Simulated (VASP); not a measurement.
# Ca (P6_3/mmc) in VASP: single point with PBEsol

Aim: the single point of Ca with PBEsol.

Program: VASP 6.6.1. These are calculated values, not measurements. Logs are shortened: lines on timing, memory, paths and dates and some standing lists are left out, and cuts for length are marked.

### Step 1. The cell of the first run

It takes space group P6_3/mmc (No. 194, hexagonal). Conventional cell: a = 3.847 Å, b = 3.847 Å, c = 6.344 Å, α = 90.00°, β = 90.00°, γ = 120.00°. Within 5.1 Å of Ca (site symmetry -6m2) lie 12 Ca at 3.85 to 3.87 Å.

### Step 2. Single point, PBEsol

File INCAR:

```
ALGO = Normal ; EDIFF = 1E-6
ENCUT = 520 ; GGA = PS
ISIF = 2 ; ISMEAR = 0
LASPH = T ; LCHARG = F
LREAL = F ; LWAVE = F
NBANDS = 17 ; NELM = 60
PREC = Accurate ; SIGMA = 0.1
```

File KPOINTS:

```
k-points
0
Gamma
  12 12 8
```

File POSCAR:

```
Ca
1.0
    3.8470254502      0.0000000000      0.0000000000
   -1.9235127251      3.3316217689      0.0000000000
    0.0000000000      0.0000000000      6.3438924666
Ca
2
Direct
    0.3333333333      0.6666666667      0.2500000000
    0.6666666667      0.3333333333      0.7500000000
```

Potentials or basis: VASP PAW PBE potentials, release 64 (Ca_sv).

Started as:

```console
$ cat potpaw_PBE.64/Ca_sv/POTCAR > POTCAR
$ mpirun -np 1 vasp_std > vasp.out
```

OUTCAR:

```text
EDIFF = 1E-6
   ENCUT = 520
   GGA = PS
   ISIF = 2
   ISMEAR = 0
   LASPH = T
   LREAL = F
   NELM = 60
   PREC = Accurate

 ion  position               nearest neighbor table
   1  0.333  0.667  0.250-
   2  0.667  0.333  0.750-

  LATTYP: Found a hexagonal cell.
 ALAT       =     3.8470254502
 C/A-ratio  =     1.6490383411

  Lattice vectors:

 A1 = (   3.8470254502,   0.0000000000,   0.0000000000)
 A2 = (  -1.9235127251,   3.3316217689,   0.0000000000)
 A3 = (   0.0000000000,   0.0000000000,   6.3438924666)

Analysis of symmetry for initial positions (statically):
=====================================================================
 Subroutine PRICEL returns:
 Original cell was already a primitive cell.

 Routine SETGRP: Setting up the symmetry group for a
 hexagonal supercell.

 Subroutine GETGRP returns: Found 24 space group operations
 (whereof 12 operations were pure point group operations)
 out of a pool of 24 trial point group operations.

The static configuration has the point symmetry D_3d.
 The point group associated with its full space group is D_6h.

Analysis of symmetry for dynamics (positions and initial velocities):
=====================================================================
 Subroutine PRICEL returns:
 Original cell was already a primitive cell.

 Routine SETGRP: Setting up the symmetry group for a
 hexagonal supercell.

 Subroutine GETGRP returns: Found 24 space group operations
 (whereof 12 operations were pure point group operations)
 out of a pool of 24 trial point group operations.

The dynamic configuration has the point symmetry D_3d.
 The point group associated with its full space group is D_6h.

 Subroutine INISYM returns: Found 24 space group operations
 (whereof 12 operations are pure point group operations),
 and found     1 'primitive' translations

----------------------------------------------------------------------------------------

                                     Primitive cell

  volume of cell :      81.3086

  direct lattice vectors                    reciprocal lattice vectors
     3.847025450  0.000000000  0.000000000     0.259941093  0.150077060  0.000000000
    -1.923512725  3.331621769  0.000000000     0.000000000  0.300154120  0.000000000
     0.000000000  0.000000000  6.343892467     0.000000000  0.000000000  0.157631928

  length of vectors
[... 79 lines left out ...]
   LASPH  =      T    aspherical Exc in radial PAW
   ENCUT  =  520.0 eV  38.22 Ry    6.18 a.u.   7.15  7.15 11.80*2*pi/ulx,y,z
   NELM   =     60;   NELMIN=  2; NELMDL= -5     # of ELM steps
   EDIFF  = 0.1E-05   stopping-criterion for ELM
   LREAL  =      F    real-space projection
   EDIFFG = 0.1E-04   stopping-criterion for IOM
   NSW    =      0    number of steps for IOM
   IBRION =     -1    ionic relax: 0-MD 1-quasi-New 2-CG
   NFREE  =      0    steps in history (QN), initial steepest desc. (CG)
   ISIF   =      2    stress and relaxation
   ISYM   =      2    0-nonsym 1-usesym 2-fastsym
   POTIM  = 0.5000    time-step for ionic-motion
   TEBEG  =    0.0;   TEEND  =   0.0 temperature during run
   PSTRESS=    0.0 pullay stress
   NELECT =      20.0000    total number of electrons
   NUPDOWN=      -1.0000    fix difference up-down
   EMIN   =  10.00;   EMAX   =-10.00  energy-range for DOS
   EFERMI =   0.00;   METHOD = LEGACY
   ISMEAR =     0;   SIGMA  =   0.10  broadening in eV -4-tet -1-fermi 0-gaus
   EFERMI_NEDOS =   21; number of points for ismear=-14 and -15
   IALGO  =     38    algorithm
   IMIX   =      4    mixing-type and parameters
     AMIX     =   0.40;   BMIX     =  1.00
     AMIX_MAG =   1.60;   BMIX_MAG =  1.00
  volume/ion in A,a.u.               =      40.65       274.35
  Fermi-wavevector in a.u.,A,eV,Ry     =   1.025745  1.938377 14.315401  1.052152
  Thomas-Fermi vector in A             =   2.159601
   LORBIT       =      0    0 simple, 1 ext, 2 COOP (PROOUT), +10 PAW based schemes
   GGA     = PS    functional components
   LHFCALC =     F    Hartree Fock is set to
   AEXX    =    0.0000 exact exchange contribution
   IVDW    =     0    specifies the selected vdW correction
   LEPSILON=     F    determine dielectric tensor
   LRPA    =     F    only Hartree local field effects (RPA)
 non-spin polarized calculation
 Gauss-broadening in eV      SIGMA  =   0.10
  energy-cutoff  :      520.00
  volume of cell :       81.31
 maximum number of plane-waves:      2220
 NGX is ok and might be reduce to    30
   NGX = 15   NGY = 15   NGZ = 23

 number of electron      20.0000001 magnetization

 Free energy of the ion-electron system (eV)
  ---------------------------------------------------
  ext. energy  EPLUGINS =         0.00000000
  ---------------------------------------------------
  free energy    TOTEN  =        -4.26580549 eV

  energy without entropy =       -4.25630168  energy(sigma->0) =       -4.26105359

 E-fermi :   2.1008     XC(G=0):  -7.9290

 val. band max:        2.0991355159   @ k =   0.2500   0.0833   0.0000
 cond. band min:       2.1537583787   @ k =   0.0000   0.0000   0.1250
 fundamental gap:      0.0546228629
 Fermi energy:         2.1007520682

 k-point     1 :       0.0000    0.0000    0.0000
  band No.  band energies     occupation
      1     -39.7048      2.00000
      2     -39.6889      2.00000
      3     -20.8451      2.00000
      4     -20.7153      2.00000
      5     -20.7153      2.00000
      6     -20.6943      2.00000
[... 457 lines left out ...]
      4     -20.7949      2.00000
      5     -20.7847      2.00000
      6     -20.7424      2.00000
[... 9 lines left out ...]
     16       5.4339      0.00000
     17       5.5801      0.00000

 [... further k-points ...]

------------------------ aborting loop because EDIFF is reached ----------------------------------------

  FORCE on cell =-STRESS in cart. coord.  units (eV):
  Direction    XX          YY          ZZ          XY          YZ          ZX
  --------------------------------------------------------------------------------------
  -------------------------------------------------------------------------------------
  Total        0.0345544      0.0345544      0.0040733      0.0000000      0.0000000      0.0000000
  in kB        0.6808901      0.6808901      0.0802643      0.0000000      0.0000000      0.0000000
  external PRESSURE =       0.4806815 kB  Pullay stress =       0.0000000 kB

 VOLUME and BASIS-vectors are now :
 -----------------------------------------------------------------------------
  energy-cutoff  :      520.00
  volume of cell :       81.31
      direct lattice vectors                 reciprocal lattice vectors
     3.847025450  0.000000000  0.000000000     0.259941093  0.150077060  0.000000000
    -1.923512725  3.331621769  0.000000000     0.000000000  0.300154120  0.000000000
     0.000000000  0.000000000  6.343892467     0.000000000  0.000000000  0.157631928

 POSITION                                       TOTAL-FORCE (eV/Angst)
 -----------------------------------------------------------------------------------
     -0.00000      2.22108      1.58597        -0.000000     -0.000000      0.000000
      1.92351      1.11054      4.75792         0.000000      0.000000     -0.000000
 -----------------------------------------------------------------------------------
    total drift:                               -0.000000      0.000000     -0.000000

  FREE ENERGIE OF THE ION-ELECTRON SYSTEM (eV)
  ---------------------------------------------------
  free  energy   TOTEN  =        -4.2658054929 eV

  energy  without entropy=       -4.2563016845  energy(sigma->0) =       -4.26105359
```

stdout:

```text
POSCAR found type information on POSCAR Ca
 POSCAR found :  1 types and       2 ions
 scaLAPACK will be used
 -----------------------------------------------------------------------------
|                                                                             |
|                                                                             |
|     You enforced a specific xc type in the INCAR file but a different       |
|     I HOPE YOU KNOW WHAT YOU ARE DOING!                                     |
|                                                                             |
 -----------------------------------------------------------------------------

 LDA part: xc-table for (Slater+PW92), standard interpolation
 POSCAR, INCAR and KPOINTS ok, starting setup
 FFT: planning ... GRIDC
 FFT: planning ... GRID_SOFT
 FFT: planning ... GRID
 WAVECAR not read
 entering main loop
```

Wall time 60 s (1 thread of AMD EPYC 9R45 (Zen 5), shared host); peak memory 0.23 GiB.

What came out:

| Property | Result |
| --- | --- |
| Free energy | -4.2658 eV |
| Pressure | 0.0 GPa |
| Band gap on the k mesh | zero (band 10 reaches 2.33 eV, above the bottom of band 11 at 1.87 eV) |

Levels at points of the mesh, in eV from the Fermi level:
```tsv
k point	band 6	band 7	band 8	band 9	band 10	band 11	band 12	band 13	band 14	band 15
(0.00, 0.00, 0.00)	-22.80	-22.80	-22.79	-4.17	-1.12	-0.23	2.26	2.31	2.31	2.63
(0.50, 0.00, 0.00)	-22.85	-22.82	-22.82	-1.15	-0.70	0.15	0.33	1.37	1.92	2.24
(0.00, 0.00, 0.50)	-22.81	-22.81	-22.81	-3.13	-3.13	1.35	1.35	2.30	2.30	2.30
(0.50, 0.00, 0.50)	-22.84	-22.83	-22.83	-0.75	-0.75	0.11	0.11	1.43	1.43	2.93
```

Caveat: the PAW data sets were made with another functional, which shifts forces and pressure a little.
